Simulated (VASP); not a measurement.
# SnSe2 (R3m) in VASP: single point with PBE

Aim: the single point of SnSe2 with PBE.

All numbers are computed with VASP 6.6.1; they aren't measurements. Logs are shortened: lines on timing, memory, paths and dates and some standing lists are left out, and cuts for length are marked.

## (1) The cell of the first run

Symmetry: R3m, No. 160, trigonal system. Conventional cell: a = 3.790 Å, b = 3.790 Å, c = 18.081 Å, α = 90.00°, β = 90.00°, γ = 120.00°. Sn (site symmetry 3m) has 6 Se at 2.77 to 2.78 Å and 6 Sn at 3.79 Å within 3.8 Å. Se (site symmetry 3m) has 3 Sn at 2.78 Å and 10 Se at 3.41 to 3.79 Å within 3.8 Å. Within 3.8 Å of Se (site symmetry 3m) lie 3 Sn at 2.77 Å and 10 Se at 3.41 to 3.79 Å.

## (2) Single point, PBE

Input file INCAR:

```
SYSTEM = SnSe2
ALGO     = Normal         ! electronic algorithm
EDIFF    = 1E-6           ! SCF threshold, eV
ENCUT    = 500            ! plane-wave cutoff, eV
GGA      = PE             ! functional
GGA_COMPAT= .False.      
ISIF     = 2              ! what is computed and relaxed
ISMEAR   = -5             ! smearing method
LASPH    = .True.         ! aspherical terms in the spheres
LCHARG   = .False.        ! write CHGCAR
LREAL    = .False.        ! projectors in reciprocal space
LWAVE    = .False.        ! write WAVECAR
NBANDS   = 20             ! bands
NELM     = 120            ! most SCF steps
PREC     = Accurate       ! precision mode
SIGMA    = 0.1            ! smearing width, eV
```

Input file KPOINTS:

```
k-points
0
Gamma
  6 6 6
  0 0 0
```

Input file POSCAR:

```
SnSe2
1.0
    1.8950116506      1.0940854866      6.0269119705
   -1.8950116506      1.0940854866      6.0269119705
    0.0000000000     -2.1881709732      6.0269119705
Sn Se
1 2
Direct
   -0.0002292479     -0.0002292479     -0.0002292479
    0.4278747020      0.4278747020      0.4278747020
    0.2390212128      0.2390212128      0.2390212128
```

Potentials or basis: VASP PAW PBE potentials, release 64 (Sn_d, Se).

Run with:

```sh
$ cat potpaw_PBE.64/Sn_d/POTCAR potpaw_PBE.64/Se/POTCAR > POTCAR
$ mpirun -np 1 vasp_std > vasp.out
```

OUTCAR:

```text
SYSTEM = SnSe2
   EDIFF = 1E-6
   ENCUT = 500
   GGA = PE
   ISIF = 2
   ISMEAR = -5
   LASPH = .True.
   LREAL = .False.
   NELM = 120
   PREC = Accurate

 ion  position               nearest neighbor table
   1  1.000  1.000  1.000-   3 2.77   3 2.77   3 2.77   2 2.78   2 2.78   2 2.78
   2  0.428  0.428  0.428-   1 2.78   1 2.78   1 2.78
   3  0.239  0.239  0.239-   1 2.77   1 2.77   1 2.77

  LATTYP: Found a trigonal (rhomboedric) cell.
 ALAT       =     6.4118452966
 COS(alpha) =     0.8253020962

  Lattice vectors:

 A1 = (   1.8950116506,   1.0940854866,   6.0269119705)
 A2 = (  -1.8950116506,   1.0940854866,   6.0269119705)
 A3 = (   0.0000000000,  -2.1881709732,   6.0269119705)

Analysis of symmetry for initial positions (statically):
=====================================================================
 Subroutine PRICEL returns:
 Original cell was already a primitive cell.

 Routine SETGRP: Setting up the symmetry group for a
 trigonal (rhombohedral) supercell.

 Subroutine GETGRP returns: Found  6 space group operations
 (whereof  6 operations were pure point group operations)
 out of a pool of 12 trial point group operations.

The static configuration has the point symmetry C_3v.

Analysis of symmetry for dynamics (positions and initial velocities):
=====================================================================
 Subroutine PRICEL returns:
 Original cell was already a primitive cell.

 Routine SETGRP: Setting up the symmetry group for a
 trigonal (rhombohedral) supercell.

 Subroutine GETGRP returns: Found  6 space group operations
 (whereof  6 operations were pure point group operations)
 out of a pool of 12 trial point group operations.

The dynamic configuration has the point symmetry C_3v.

 Subroutine INISYM returns: Found  6 space group operations
 (whereof  6 operations are pure point group operations),
 and found     1 'primitive' translations

----------------------------------------------------------------------------------------

                                     Primitive cell

  volume of cell :      74.9738

  direct lattice vectors                    reciprocal lattice vectors
     1.895011651  1.094085487  6.026911970     0.263850621  0.152334227  0.055307483
[... 84 lines left out ...]
   ISPIN  =      1    spin polarized calculation?
   LNONCOLLINEAR =      F non collinear calculations
   LSORBIT =      F    spin-orbit coupling
   LASPH  =      T    aspherical Exc in radial PAW
   ENCUT  =  500.0 eV  36.75 Ry    6.06 a.u.  11.69 11.69 11.69*2*pi/ulx,y,z
   NELM   =    120;   NELMIN=  2; NELMDL= -5     # of ELM steps
   EDIFF  = 0.1E-05   stopping-criterion for ELM
   LREAL  =      F    real-space projection
   EDIFFG = 0.1E-04   stopping-criterion for IOM
   NSW    =      0    number of steps for IOM
   IBRION =     -1    ionic relax: 0-MD 1-quasi-New 2-CG
   NFREE  =      0    steps in history (QN), initial steepest desc. (CG)
   ISIF   =      2    stress and relaxation
   ISYM   =      2    0-nonsym 1-usesym 2-fastsym
   POTIM  = 0.5000    time-step for ionic-motion
   TEBEG  =    0.0;   TEEND  =   0.0 temperature during run
   PSTRESS=    0.0 pullay stress
   NELECT =      26.0000    total number of electrons
   NUPDOWN=      -1.0000    fix difference up-down
   EMIN   =  10.00;   EMAX   =-10.00  energy-range for DOS
   EFERMI =   0.00;   METHOD = LEGACY
   ISMEAR =    -5;   SIGMA  =   0.10  broadening in eV -4-tet -1-fermi 0-gaus
   EFERMI_NEDOS =   21; number of points for ismear=-14 and -15
   IALGO  =     38    algorithm
   IMIX   =      4    mixing-type and parameters
     AMIX     =   0.40;   BMIX     =  1.00
     AMIX_MAG =   1.60;   BMIX_MAG =  1.00
  volume/ion in A,a.u.               =      24.99       168.65
  Fermi-wavevector in a.u.,A,eV,Ry     =   1.150172  2.173510 17.999094  1.322896
  Thomas-Fermi vector in A             =   2.286838
   LORBIT       =      0    0 simple, 1 ext, 2 COOP (PROOUT), +10 PAW based schemes
   GGA     = PE    functional components
   LHFCALC =     F    Hartree Fock is set to
   AEXX    =    0.0000 exact exchange contribution
   IVDW    =     0    specifies the selected vdW correction
   LEPSILON=     F    determine dielectric tensor
   LRPA    =     F    only Hartree local field effects (RPA)
 non-spin polarized calculation
 Fermi weights with tetrahedron method with Bloechl corrections
  energy-cutoff  :      500.00
  volume of cell :       74.97
 maximum number of plane-waves:      1918
   NGX = 23   NGY = 23   NGZ = 23

 number of electron      26.0000003 magnetization

 Free energy of the ion-electron system (eV)
  ---------------------------------------------------
  ext. energy  EPLUGINS =         0.00000000
  ---------------------------------------------------
  free energy    TOTEN  =       -11.13342425 eV

  energy without entropy =      -11.13342425  energy(sigma->0) =      -11.13342425

 E-fermi :   5.2282     XC(G=0):  -9.7452

 val. band max:        5.4221944129   @ k =  -0.1667   0.1667   0.0000
 cond. band min:       4.7297691267   @ k =   0.0000   0.0000   0.0000
 fundamental gap:     -0.6924252862
 Fermi energy:         5.2281606410

 k-point     1 :       0.0000    0.0000    0.0000
  band No.  band energies     occupation
      1     -16.7191      2.00000
      2     -16.7191      2.00000
      3     -16.6522      2.00000
      4     -16.6476      2.00000
      5     -16.6476      2.00000
      6      -9.2511      2.00000
[... 541 lines left out ...]
     19      13.0530      0.00000
     20      14.2975      0.00000

 [... further k-points ...]

------------------------ aborting loop because EDIFF is reached ----------------------------------------

  FORCE on cell =-STRESS in cart. coord.  units (eV):
  Direction    XX          YY          ZZ          XY          YZ          ZX
  --------------------------------------------------------------------------------------
  -------------------------------------------------------------------------------------
  Total        1.3435366      1.3435366      1.1480844      0.0000000      0.0000000      0.0000000
  in kB       28.7111668     28.7111668     24.5343841      0.0000000      0.0000000      0.0000000
  external PRESSURE =      27.3189059 kB  Pullay stress =       0.0000000 kB

 VOLUME and BASIS-vectors are now :
 -----------------------------------------------------------------------------
  energy-cutoff  :      500.00
  volume of cell :       74.97
      direct lattice vectors                 reciprocal lattice vectors
     1.895011651  1.094085487  6.026911970     0.263850621  0.152334227  0.055307483
    -1.895011651  1.094085487  6.026911970    -0.263850621  0.152334227  0.055307483
     0.000000000 -2.188170973  6.026911970     0.000000000 -0.304668454  0.055307483

 POSITION                                       TOTAL-FORCE (eV/Angst)
 -----------------------------------------------------------------------------------
      0.00000      0.00000     18.07659         0.000000     -0.000000      0.002100
      0.00000      0.00000      7.73629         0.000000      0.000000      0.256664
      0.00000      0.00000      4.32168         0.000000     -0.000000     -0.258764
 -----------------------------------------------------------------------------------
    total drift:                               -0.000000     -0.000000      0.000384

  FREE ENERGIE OF THE ION-ELECTRON SYSTEM (eV)
  ---------------------------------------------------
  free  energy   TOTEN  =       -11.1334242484 eV

  energy  without entropy=      -11.1334242484  energy(sigma->0) =      -11.13342425
```

OSZICAR:

```text
N       E                     dE             d eps       ncg     rms          rms(c)
DAV:   1     0.201862851616E+03    0.20186E+03   -0.11922E+04  1328   0.145E+03
DAV:   2     0.114512661885E+02   -0.19041E+03   -0.18444E+03  1340   0.387E+02
DAV:   3    -0.105718378719E+02   -0.22023E+02   -0.21734E+02  1560   0.112E+02
DAV:   4    -0.113839144840E+02   -0.81208E+00   -0.81089E+00  1548   0.221E+01
DAV:   5    -0.114027297255E+02   -0.18815E-01   -0.18803E-01  1708   0.360E+00    0.477E+00
DAV:   6    -0.111438642232E+02    0.25887E+00   -0.66303E-01  1812   0.729E+00    0.305E+00
DAV:   7    -0.111343634982E+02    0.95007E-02   -0.13094E-01  1464   0.191E+00    0.114E+00
DAV:   8    -0.111329211557E+02    0.14423E-02   -0.11193E-02  1596   0.849E-01    0.289E-01
DAV:   9    -0.111335335629E+02   -0.61241E-03   -0.20604E-03  1460   0.299E-01    0.835E-02
DAV:  10    -0.111333835414E+02    0.15002E-03   -0.19607E-04  1524   0.872E-02    0.340E-02
DAV:  11    -0.111334200909E+02   -0.36550E-04   -0.46836E-05  1384   0.440E-02    0.137E-02
DAV:  12    -0.111334331611E+02   -0.13070E-04   -0.16343E-06  1304   0.831E-03    0.704E-03
DAV:  13    -0.111334245986E+02    0.85626E-05   -0.12659E-06  1160   0.895E-03    0.173E-03
DAV:  14    -0.111334242484E+02    0.35019E-06   -0.73620E-08   848   0.241E-03
   1 F= -.11133424E+02 E0= -.11133424E+02  d E =0.000000E+00
```

stdout:

```text
POSCAR found type information on POSCAR SnSe
 POSCAR found :  2 types and       3 ions
 scaLAPACK will be used
 LDA part: xc-table for (Slater+PW92), standard interpolation
 POSCAR, INCAR and KPOINTS ok, starting setup
 FFT: planning ... GRIDC
 FFT: planning ... GRID_SOFT
 FFT: planning ... GRID
 WAVECAR not read
 entering main loop
 -----------------------------------------------------------------------------
|                                                                             |
|           W    W    AA    RRRRR   N    N  II  N    N   GGGG   !!!           |
|           W    W   A  A   R    R  NN   N  II  NN   N  G    G  !!!           |
|           W    W  A    A  R    R  N N  N  II  N N  N  G       !!!           |
|           W WW W  AAAAAA  RRRRR   N  N N  II  N  N N  G  GGG   !            |
|           WW  WW  A    A  R   R   N   NN  II  N   NN  G    G                |
|           W    W  A    A  R    R  N    N  II  N    N   GGGG   !!!           |
|                                                                             |
|     Tetrahedron method does not include variations of the Fermi             |
|     occupations, so forces and stress will be inaccurate. We suggest        |
|     using a different smearing scheme ISMEAR = 1 or 2 for metals in         |
|     relaxations.                                                            |
|                                                                             |
 -----------------------------------------------------------------------------
```

It took 100 s on 1 thread of Intel Xeon (Emerald Rapids), shared host; peak memory 0.33 GiB.

What came out:

```yaml
Free_energy: -11.1334 eV
Pressure: 2.7 GPa
Largest_force: 0.259 eV/Å
Band_gap_on_the_k_mesh: zero (bands 13 and 14 overlap by 0.69 eV)
```

Forces in eV/Å, atoms in the order of the input:
```
Sn   0.000  0.000  0.002
Se   0.000  0.000  0.257
Se   0.000  0.000 -0.259
```

Caveat: semilocal functionals underestimate gaps, and a narrow one can read as zero; spin-orbit coupling is left out, which moves the levels of the heavy elements; tetrahedron occupations give inexact forces and stress in metals.
